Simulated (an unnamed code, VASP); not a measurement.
# Two plane-wave programs on Ca

The input INCAR:

```
ALGO = Normal
EDIFF = 1E-6
EDIFFG = -0.005
ENCUT = 600
GGA = PE
IBRION = 2
ISIF = 3
ISMEAR = -1
LASPH = True
LCHARG = False
LREAL = False
LWAVE = False
NELM = 60
NSW = 100
PREC = Accurate
SIGMA = 0.05
```

The input KPOINTS:

```
k-points
0
Gamma
  13 13 13
```

The input POSCAR:

```
Ca
1.0
    3.2195088072      0.0000000000      0.0000000000
    0.0000000000      3.2195088072      0.0000000000
    0.0000000000      0.0000000000      3.2195088072
Ca
1
Direct
    0.0000000000      0.0000000000      0.0000000000
```

Input for the unnamed code:

```yaml
crystal:
  lattice:
    - [3.2195088072, 0.0, 0.0]
    - [0.0, 3.2195088072, 0.0]
    - [0.0, 0.0, 3.2195088072]
  atoms:
    - { symbol: Ca, position: [0.0, 0.0, 0.0] }
kpoints:
  mp_grid: { grid: [13, 13, 13] }
scf:
  occupations: { method: fermi_dirac, width: 0.05 }
hamiltonian:
  xc: pbe
  pseudopotentials: { kind: paw }
output:
  forces: true
  stress: true
relax:
  f_tol: 0.005
  max_steps: 80
  cell: {}
```

Alike in both runs: task relaxation of cell and atoms; functional PBE; k mesh 13 × 13 × 13; occupations fermi-dirac, width 0.05 eV; no spin polarisation.

|  | VASP | unnamed code |
| --- | --- | --- |
| version | VASP 6.6.1 | unnamed code |
| potentials or method | VASP PAW PBE potentials, release 64 (Ca_sv) | PAW with the unnamed code's default frozen-core files, scalar-relativistic |
| plane-wave cutoff (eV) | 600 | 420 |
| valence electrons in the cell | 10 | 10 |

```tsv
	VASP	unnamed code	unnamed code less VASP
relaxed volume (Å³/atom)	43.64	43.62	-0.024
relaxed length of the cell vector where the two differ most in proportion (Å)	3.521	3.520	-0.0007
```

Noted on VASP's run: the volume moved by over 15 %.

Cost of the runs:

- unnamed code: 16 s of wall time on 1 thread of an Arm Neoverse N1, started by `dft run input.yaml --threads 1 --pin off --max-ram 2048MiB --backend cpu --events-out ev --progress --plain --runs-dir out`.

Each run was timed once on a shared host, so it is rough. The unnamed code's time covers its whole relaxation, of 7 steps. The unnamed code was a development build.
